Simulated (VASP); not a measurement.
Wanted: the native input for a VASP 6.6.1 run.

- Task: single point
- Functional: PBE
- Potentials or basis: VASP PAW PBE potentials, release 64 (Si, B)
- Cutoff: 500 eV
- k mesh: 3 × 3 × 5
- Occupations: gaussian, width 0.2 eV
- Spin: no spin polarisation
- Dipole correction: no
- Further INCAR settings: ALGO = Normal; EDIFF = 1e-06; NBANDS = 24

The structure of Si3B5 lies in POSCAR:

```
Si3B5
1.0
    5.1733381187      0.0000000026      0.0000000000
   -2.5866690616      4.4802422319      0.0000000000
    0.0000000000      0.0000000000      3.0874871606
Si B
3 5
Direct
    0.7163014461      0.0000000000      0.5000000000
    0.0000000000      0.7163014461      0.5000000000
    0.2836985539      0.2836985539      0.5000000000
    0.3302244041      0.0000000000      0.0000000000
    0.0000000000      0.3302244041      0.0000000000
    0.6697755959      0.6697755959      0.0000000000
    0.3333333333      0.6666666667      0.0000000000
    0.6666666667      0.3333333333      0.0000000000
```

The cell was generated, and may not be a known phase.

The input as run:

INCAR

```
PREC = Accurate ; ENCUT = 500
EDIFF = 1E-6 ; ISMEAR = 0
SIGMA = 0.2 ; LREAL = F
LASPH = T ; NELM = 120
ALGO = Normal ; ISIF = 2
LWAVE = F ; LCHARG = T
GGA = PE ; LELF = T
LVHAR = T ; NBANDS = 24
GGA_COMPAT = F
```

KPOINTS

```
regular mesh
0
Gamma
  3 3 5
```

Potentials or basis: VASP PAW PBE potentials, release 64 (Si, B).

Launch:

```bash
$ cat potpaw_PBE.64/Si/POTCAR potpaw_PBE.64/B/POTCAR > POTCAR
$ mpirun -np 1 vasp_std > vasp.out
```

It gave:

| Item | Value |
| --- | --- |
| Pressure | -0.7 GPa |
| Largest force | 0.064 eV/Å |
| Band gap on the k mesh | zero (an odd number of electrons rules out a gap without spin polarisation) |

Caveat: the k points lie up to 0.47 Å⁻¹ apart, too coarse for converged energies and pressures of a metal; an odd number of electrons without spin polarisation forces a metal; a magnetic or distorted state may lie lower.

Wall time 19 s on 1 thread of Intel Xeon 8481C (shared host), peak memory 0.18 GiB.
